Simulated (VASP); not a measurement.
# Ir3Pt (Fm-3m) in VASP: further runs

Ir3Pt is run at these levels: PBE; tasks: single point.

Everything below comes from runs of VASP 6.6.1. Logs are shortened: lines on timing, memory, paths and dates and some standing lists are left out, and cuts for length are marked.

## 1. The cell of the first run

It takes space group Fm-3m (No. 225, cubic). Conventional cell: a = 6.354 Å, b = 6.354 Å, c = 6.354 Å, α = 90.00°, β = 90.00°, γ = 90.00°. Within 3.6 Å of Ir (site symmetry -43m) lie 10 Ir at 2.75 to 3.18 Å and 4 Pt at 2.75 Å. Ir (site symmetry m-3m) has 8 Ir at 2.75 Å and 6 Pt at 3.18 Å within 3.6 Å. Pt (site symmetry m-3m) has 14 Ir at 2.75 to 3.18 Å within 3.6 Å.

The cell was generated, and may not be a known phase.

## 2. Single point, PBE

Input file INCAR:

```
  PREC = Accurate
  ENCUT = 500
  EDIFF = 1E-6
  ISMEAR = 0
  SIGMA = 0.1
  LREAL = False
  LASPH = True
  NELM = 120
  ALGO = Normal
  ISIF = 2
  LWAVE = False
  LCHARG = True
  GGA = PE
  LELF = True
  LVHAR = True
  NBANDS = 26
  GGA_COMPAT = False
```

Input file KPOINTS:

```
regular mesh
0
Gamma
  6 6 6
```

Input file POSCAR:

```
Ir3Pt
1.0
    0.0000000000      3.1768363800      3.1768363800
    3.1768363800      0.0000000000      3.1768363800
    3.1768363800      3.1768363800      0.0000000000
Ir Pt
3 1
Direct
    0.2500000000      0.2500000000      0.2500000000
    0.7500000000      0.7500000000      0.7500000000
    0.5000000000      0.5000000000      0.5000000000
    0.0000000000      0.0000000000      0.0000000000
```

Potentials or basis: VASP PAW PBE potentials, release 64 (Ir, Pt).

Launch:

```sh
cat potpaw_PBE.64/Ir/POTCAR potpaw_PBE.64/Pt/POTCAR > POTCAR
mpirun -np 1 vasp_std > vasp.out
```

OUTCAR:

```text
PREC = Accurate
   ENCUT = 500
   EDIFF = 1E-6
   ISMEAR = 0
   LREAL = False
   LASPH = True
   NELM = 120
   ISIF = 2
   GGA = PE

 ion  position               nearest neighbor table
   1  0.250  0.250  0.250-   4 2.75   4 2.75   4 2.75   3 2.75   4 2.75   3 2.75   3 2.75   3 2.75
                             2 3.18   2 3.18   2 3.18   2 3.18   2 3.18   2 3.18
   2  0.750  0.750  0.750-   3 2.75   3 2.75   3 2.75   3 2.75   4 2.75   4 2.75   4 2.75   4 2.75
                             1 3.18   1 3.18   1 3.18   1 3.18   1 3.18   1 3.18
   3  0.500  0.500  0.500-   1 2.75   1 2.75   1 2.75   1 2.75   2 2.75   2 2.75   2 2.75   2 2.75
                             4 3.18   4 3.18   4 3.18   4 3.18   4 3.18   4 3.18
   4  0.000  0.000  0.000-   2 2.75   2 2.75   2 2.75   1 2.75   2 2.75   1 2.75   1 2.75   1 2.75
                             3 3.18   3 3.18   3 3.18   3 3.18   3 3.18   3 3.18

  LATTYP: Found a face centered cubic cell.
 ALAT       =     6.3536727600

  Lattice vectors:

 A1 = (   0.0000000000,   3.1768363800,   3.1768363800)
 A2 = (   3.1768363800,   0.0000000000,   3.1768363800)
 A3 = (   3.1768363800,   3.1768363800,   0.0000000000)

Analysis of symmetry for initial positions (statically):
=====================================================================
 Subroutine PRICEL returns:
 Original cell was already a primitive cell.

 Routine SETGRP: Setting up the symmetry group for a
 face centered cubic supercell.

 Subroutine GETGRP returns: Found 48 space group operations
 (whereof 48 operations were pure point group operations)
 out of a pool of 48 trial point group operations.

The static configuration has the point symmetry O_h .

Analysis of symmetry for dynamics (positions and initial velocities):
=====================================================================
 Subroutine PRICEL returns:
 Original cell was already a primitive cell.

 Routine SETGRP: Setting up the symmetry group for a
 face centered cubic supercell.

 Subroutine GETGRP returns: Found 48 space group operations
 (whereof 48 operations were pure point group operations)
 out of a pool of 48 trial point group operations.

The dynamic configuration has the point symmetry O_h .

 Subroutine INISYM returns: Found 48 space group operations
 (whereof 48 operations are pure point group operations),
 and found     1 'primitive' translations

----------------------------------------------------------------------------------------

                                     Primitive cell

  volume of cell :      64.1231

  direct lattice vectors                    reciprocal lattice vectors
     0.000000000  3.176836380  3.176836380    -0.157389283  0.157389283  0.157389283
     3.176836380  0.000000000  3.176836380     0.157389283 -0.157389283  0.157389283
     3.176836380  3.176836380  0.000000000     0.157389283  0.157389283 -0.157389283

  length of vectors
     4.492725094  4.492725094  4.492725094     0.272606235  0.272606235  0.272606235

  position of ions in fractional coordinates (direct lattice)
     0.250000000  0.250000000  0.250000000
     0.750000000  0.750000000  0.750000000
     0.500000000  0.500000000  0.500000000
     0.000000000  0.000000000  0.000000000

  ion indices of the primitive-cell ions
   primitive index   ion index
                 1           1
                 2           2
                 3           3
                 4           4

----------------------------------------------------------------------------------------

 KPOINTS: regular mesh

Automatic generation of k-mesh.
 Grid dimensions read from file:
 generate k-points for:    6    6    6

 Generating k-lattice:

  Cartesian coordinates                     Fractional coordinates (reciprocal lattice)
    -0.026231547  0.026231547  0.026231547     0.166666667  0.000000000  0.000000000
     0.026231547 -0.026231547  0.026231547     0.000000000  0.166666667  0.000000000
     0.026231547  0.026231547 -0.026231547     0.000000000  0.000000000  0.166666667

  Length of vectors
     0.045434372  0.045434372  0.045434372

  Shift w.r.t. Gamma in fractional coordinates (k-lattice)
     0.000000000  0.000000000  0.000000000

 Subroutine IBZKPT returns following result:
 ===========================================

 Found     16 irreducible k-points:

 Following reciprocal coordinates:
            Coordinates               Weight
  0.000000  0.000000  0.000000      1.000000
  0.166667  0.000000  0.000000      8.000000
  0.333333  0.000000  0.000000      8.000000
  0.500000  0.000000  0.000000      4.000000
  0.166667  0.166667  0.000000      6.000000
  0.333333  0.166667  0.000000     24.000000
[... 8 lines left out ...]
 -0.333333  0.333333  0.166667     24.000000
 -0.333333  0.500000  0.166667     12.000000
   k-points           NKPTS =     16   k-points in BZ     NKDIM =     16   number of bands    NBANDS=     26
   number of dos      NEDOS =    301   number of ions     NIONS =      4
   total plane-waves  NPLWV =  46656
   dimension x,y,z NGX =    36 NGY =   36 NGZ =   36
   dimension x,y,z NGXF=    72 NGYF=   72 NGZF=   72
   ions per type =               3   1
   NGX,Y,Z   is equivalent  to a cutoff of  13.32, 13.32, 13.32 a.u.
   NGXF,Y,Z  is equivalent  to a cutoff of  26.64, 26.64, 26.64 a.u.
 SYSTEM =  unknown system
   PREC   = accura    normal or accurate (medium, high low for compatibility)
   ISTART =      0    job   : 0-new  1-cont  2-samecut
   ICHARG =      2    charge: 1-file 2-atom 10-const
   ISPIN  =      1    spin polarized calculation?
   LNONCOLLINEAR =      F non collinear calculations
   LSORBIT =      F    spin-orbit coupling
   LASPH  =      T    aspherical Exc in radial PAW
   ENCUT  =  500.0 eV  36.75 Ry    6.06 a.u.   8.19  8.19  8.19*2*pi/ulx,y,z
   NELM   =    120;   NELMIN=  2; NELMDL= -5     # of ELM steps
   EDIFF  = 0.1E-05   stopping-criterion for ELM
   LREAL  =      F    real-space projection
   EDIFFG = 0.1E-04   stopping-criterion for IOM
   NSW    =      0    number of steps for IOM
   IBRION =     -1    ionic relax: 0-MD 1-quasi-New 2-CG
   NFREE  =      0    steps in history (QN), initial steepest desc. (CG)
   ISIF   =      2    stress and relaxation
   ISYM   =      2    0-nonsym 1-usesym 2-fastsym
   POTIM  = 0.5000    time-step for ionic-motion
   TEBEG  =    0.0;   TEEND  =   0.0 temperature during run
   PSTRESS=    0.0 pullay stress
   NELECT =      37.0000    total number of electrons
   NUPDOWN=      -1.0000    fix difference up-down
   EMIN   =  10.00;   EMAX   =-10.00  energy-range for DOS
   EFERMI =   0.00;   METHOD = LEGACY
   ISMEAR =     0;   SIGMA  =   0.10  broadening in eV -4-tet -1-fermi 0-gaus
   EFERMI_NEDOS =   21; number of points for ismear=-14 and -15
   IALGO  =     38    algorithm
   IMIX   =      4    mixing-type and parameters
     AMIX     =   0.40;   BMIX     =  1.00
     AMIX_MAG =   1.60;   BMIX_MAG =  1.00
  volume/ion in A,a.u.               =      16.03       108.18
  Fermi-wavevector in a.u.,A,eV,Ry     =   1.362921  2.575547 25.273537  1.857553
  Thomas-Fermi vector in A             =   2.489368
   LORBIT       =      0    0 simple, 1 ext, 2 COOP (PROOUT), +10 PAW based schemes
   GGA     = PE    functional components
   LHFCALC =     F    Hartree Fock is set to
   AEXX    =    0.0000 exact exchange contribution
   IVDW    =     0    specifies the selected vdW correction
   LEPSILON=     F    determine dielectric tensor
   LRPA    =     F    only Hartree local field effects (RPA)
 non-spin polarized calculation
 Gauss-broadening in eV      SIGMA  =   0.10
  energy-cutoff  :      500.00
  volume of cell :       64.12
 maximum number of plane-waves:      1660
 NGX is ok and might be reduce to    36

 number of electron      37.0000002 magnetization

 Free energy of the ion-electron system (eV)
  ---------------------------------------------------
  ext. energy  EPLUGINS =         0.00000000
  ---------------------------------------------------
  free energy    TOTEN  =       -30.41116137 eV

  energy without entropy =      -30.35097954  energy(sigma->0) =      -30.38107045

 E-fermi :   8.5743     XC(G=0): -13.2043

 val. band max:        8.5670384777   @ k =   0.5000   0.3333   0.1667
 cond. band min:       8.5784931401   @ k =   0.1667   0.0000   0.0000
 fundamental gap:      0.0114546624
 Fermi energy:         8.5743031126

 k-point     1 :       0.0000    0.0000    0.0000
  band No.  band energies     occupation
      1      -0.9357      2.00000
      2       2.6139      2.00000
      3       2.6139      2.00000
      4       4.4090      2.00000
      5       4.4090      2.00000
      6       4.4090      2.00000
[... 18 lines left out ...]
     25      16.2060      0.00000
     26      16.2060      0.00000

 k-point     2 :       0.1667    0.0000    0.0000
  band No.  band energies     occupation
      1      -0.5141      2.00000
      2       2.8617      2.00000
      3       2.8617      2.00000
      4       3.6972      2.00000
      5       4.1882      2.00000
      6       4.1882      2.00000
[... 18 lines left out ...]
     25      16.1590      0.00000
     26      16.4017      0.00000

 k-point     3 :       0.3333    0.0000    0.0000
  band No.  band energies     occupation
      1       0.6351      2.00000
      2       3.4469      2.00000
      3       3.5263      2.00000
      4       3.5263      2.00000
      5       3.7925      2.00000
      6       4.1433      2.00000
[... 340 lines left out ...]
 k-point    15 :      -0.3333    0.3333    0.1667
  band No.  band energies     occupation
      1       2.3051      2.00000
      2       2.3335      2.00000
      3       3.0693      2.00000
      4       3.0777      2.00000
      5       4.3433      2.00000
      6       4.5385      2.00000
[... 18 lines left out ...]
     25      17.0883      0.00000
     26      17.3063      0.00000

 k-point    16 :      -0.3333    0.5000    0.1667
  band No.  band energies     occupation
      1       2.3510      2.00000
      2       2.3656      2.00000
      3       2.8672      2.00000
      4       2.8740      2.00000
      5       4.2213      2.00000
      6       4.2496      2.00000
[... 18 lines left out ...]
     25      16.9497      0.00000
     26      16.9532      0.00000

------------------------ aborting loop because EDIFF is reached ----------------------------------------

  FORCE on cell =-STRESS in cart. coord.  units (eV):
  Direction    XX          YY          ZZ          XY          YZ          ZX
  --------------------------------------------------------------------------------------
  -------------------------------------------------------------------------------------
  Total       -5.0418491     -5.0418491     -5.0418491     -0.0000000     -0.0000000      0.0000000
  in kB     -125.9754404   -125.9754404   -125.9754404     -0.0000000     -0.0000000      0.0000000
  external PRESSURE =    -125.9754404 kB  Pullay stress =       0.0000000 kB

 VOLUME and BASIS-vectors are now :
 -----------------------------------------------------------------------------
  energy-cutoff  :      500.00
  volume of cell :       64.12
      direct lattice vectors                 reciprocal lattice vectors
     0.000000000  3.176836380  3.176836380    -0.157389283  0.157389283  0.157389283
     3.176836380  0.000000000  3.176836380     0.157389283 -0.157389283  0.157389283
     3.176836380  3.176836380  0.000000000     0.157389283  0.157389283 -0.157389283

 POSITION                                       TOTAL-FORCE (eV/Angst)
 -----------------------------------------------------------------------------------
      1.58842      1.58842      1.58842         0.000000      0.000000      0.000000
      4.76525      4.76525      4.76525        -0.000000     -0.000000     -0.000000
      3.17684      3.17684      3.17684        -0.000000     -0.000000      0.000000
      0.00000      0.00000      0.00000        -0.000000     -0.000000      0.000000
 -----------------------------------------------------------------------------------
    total drift:                                0.000000      0.000000      0.000000

  FREE ENERGIE OF THE ION-ELECTRON SYSTEM (eV)
  ---------------------------------------------------
  free  energy   TOTEN  =       -30.4111613667 eV

  energy  without entropy=      -30.3509795393  energy(sigma->0) =      -30.38107045
```

Wall time 66 s (1 thread of Intel Xeon 8481C, shared host); peak memory 0.21 GiB.

What came out:

| Quantity | Value |
| --- | --- |
| Free energy | -30.4112 eV |
| Pressure | -12.6 GPa |
| Band gap on the k mesh | zero (an odd number of electrons rules out a gap without spin polarisation) |

Levels at points of the mesh, in eV from the Fermi level:
```csv
k point,band 16,band 17,band 18,band 19,band 20,band 21,band 22,band 23
"(0.00, 0.00, 0.00)",-0.03,0.10,0.10,1.16,1.16,1.16,4.79,5.09
"(0.50, 0.00, 0.00)",-0.32,-0.30,-0.30,0.13,0.13,0.40,0.86,6.17
"(0.50, 0.50, 0.00)",-0.57,-0.30,0.02,0.22,0.22,0.42,0.65,1.75
```

Caveat: the cell stands under tension; spin-orbit coupling is left out, which moves the levels of the heavy elements.

## 3. Single point, PBE, collinear spin

This run uses another cell than the first one, of 15.25 Å³/atom.

Input file INCAR:

```
SYSTEM = Ir3Pt
ALGO     = Normal         ! electronic algorithm
EDIFF    = 1E-6           ! SCF threshold, eV
ENCUT    = 500            ! plane-wave cutoff, eV
GGA      = PE             ! functional
GGA_COMPAT= .False.      
ISIF     = 2              ! what is computed and relaxed
ISMEAR   = 0              ! smearing method
ISPIN    = 2              ! spin polarisation
LASPH    = .True.         ! aspherical terms in the spheres
LCHARG   = .True.         ! write CHGCAR
LELF     = .True.         ! ELF
LMAXMIX  = 4              ! l up to which the mixer works
LORBIT   = 11             ! projections on sites
LREAL    = .False.        ! projectors in reciprocal space
LVHAR    = .True.       
LWAVE    = .False.        ! write WAVECAR
MAGMOM   = 1 1 1 0        ! initial moments
NBANDS   = 30             ! bands
NELM     = 200            ! most SCF steps
PREC     = Accurate       ! precision mode
SIGMA    = 0.1            ! smearing width, eV
```

Input file KPOINTS:

```
k-points
0
Gamma
  6 6 6
  0 0 0
```

Input file POSCAR:

```
Ir3Pt
1.0
    0.0000000000      3.1244234010      3.1244234010
    3.1244234010      0.0000000000      3.1244234010
    3.1244234010      3.1244234010      0.0000000000
Ir Pt
3 1
Direct
    0.2500000000      0.2500000000      0.2500000000
    0.7500000000      0.7500000000      0.7500000000
    0.5000000000      0.5000000000      0.5000000000
    0.0000000000      0.0000000000      0.0000000000
```

Potentials or basis: VASP PAW PBE potentials, release 64 (Ir, Pt).

Launch:

```sh
cat potpaw_PBE.64/Ir/POTCAR potpaw_PBE.64/Pt/POTCAR > POTCAR
mpirun -np 1 vasp_std > vasp.out
```

Wall time 52 s (1 thread of Intel Xeon (Emerald Rapids), shared host); peak memory 0.23 GiB.

Results (log left out):

| Item | Value |
| --- | --- |
| Free energy | -30.5541 eV |
| Pressure | 0.6 GPa |
| Net moment | 1.41 μB per cell |
| Site moments | Ir +0.45, +0.43 (each value once); Pt +0.07 μB |
| Valence electrons inside the program's atomic spheres | Ir 8.15, 8.18 (each value once); Pt 9.37 |

Levels at points of the mesh, in eV from the Fermi level:
Spin up:
| k point | band 17 | band 18 | band 19 | band 20 | band 21 | band 22 |
| --- | --- | --- | --- | --- | --- | --- |
| (0.00, 0.00, 0.00) | -0.10 | -0.10 | 1.13 | 1.13 | 1.13 | 4.94 |
| (0.50, 0.00, 0.00) | -0.44 | -0.44 | -0.05 | -0.05 | 0.34 | 0.75 |
| (0.50, 0.50, 0.00) | -0.55 | -0.19 | 0.04 | 0.04 | 0.23 | 0.52 |
Spin down:
```
           k point  band 16  band 17  band 18  band 19  band 20  band 21
(0.00, 0.00, 0.00)     0.09     0.36     0.36     1.33     1.33     1.33
(0.50, 0.00, 0.00)    -0.25    -0.20    -0.20     0.22     0.22     0.47
(0.50, 0.50, 0.00)    -0.46    -0.27     0.08     0.08     0.27     0.51
```

Caveat: spin-orbit coupling is left out, which moves the levels of the heavy elements.

[end of part 1 of 2]
